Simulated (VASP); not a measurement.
Set up this calculation in VASP 6.6.1, as the native input.

```yaml
Task: relaxation of cell and atoms
Functional: revPBE
Dispersion: D4
Potentials_or_basis: VASP PAW PBE potentials, release 64 (Sn_d, O)
Cutoff: 600 eV
k_mesh: 9 × 9 × 9
Occupations: fermi-dirac, width 0.05 eV
Spin: no spin polarisation
Dipole_correction: no
Further_INCAR_settings: ALGO = Normal; EDIFF = 1e-06; IBRION = 2; EDIFFG = -0.01; NSW = 60; ISIF = 3
```

The structure of SnO2 lies in POSCAR:

```
SnO2
1.0
    0.0000000000      2.5741500000      2.5741500000
    2.5741500000      0.0000000000      2.5741500000
    2.5741500000      2.5741500000      0.0000000000
Sn O
1 2
Direct
    0.0000000000      0.0000000000      0.0000000000
    0.7500000000      0.7500000000      0.7500000000
    0.2500000000      0.2500000000      0.2500000000
```

The input as run:

INCAR

```
PREC = Accurate ; ENCUT = 600
EDIFF = 1E-6 ; ISMEAR = -1
SIGMA = 0.05 ; LREAL = False
LASPH = True ; NELM = 80
ALGO = Normal ; ISIF = 3
LWAVE = False ; LCHARG = False
GGA = RE ; IVDW = 13
IBRION = 2 ; NSW = 60
EDIFFG = -0.01
```

KPOINTS

```
regular mesh
0
Gamma
  9 9 9
```

Potentials or basis: VASP PAW PBE potentials, release 64 (Sn_d, O).

Run with:

```bash
$ cat potpaw_PBE.64/Sn_d/POTCAR potpaw_PBE.64/O/POTCAR > POTCAR
$ mpirun -np 1 vasp_std > vasp.out
```

Results of the run:

| Quantity | Value |
| --- | --- |
| Relaxed volume | 11.11 Å³/atom |
| Relaxed cell | a = 3.612 Å, b = 3.612 Å, c = 3.612 Å, α = 60.00°, β = 60.00°, γ = 60.00° |
| Space group after relaxing (to 0.05 Å) | Fm-3m (No. 225) |
| Energy gained by relaxing | 3.6 meV/atom |
| Ionic steps | 3 |
| Pressure after relaxing | 0.0 GPa |
| Dispersion energy per atom | -0.525 eV |

Caveat: the PAW data sets were made with another functional, which shifts forces and pressure a little; pairwise dispersion overbinds metals, which lowers pressure and volume.

It took 59 s on 1 thread of Intel(R) Xeon(R) Platinum 8375C CPU @ 2.90GHz (Ice Lake) (shared host), peak memory 0.19 GiB.
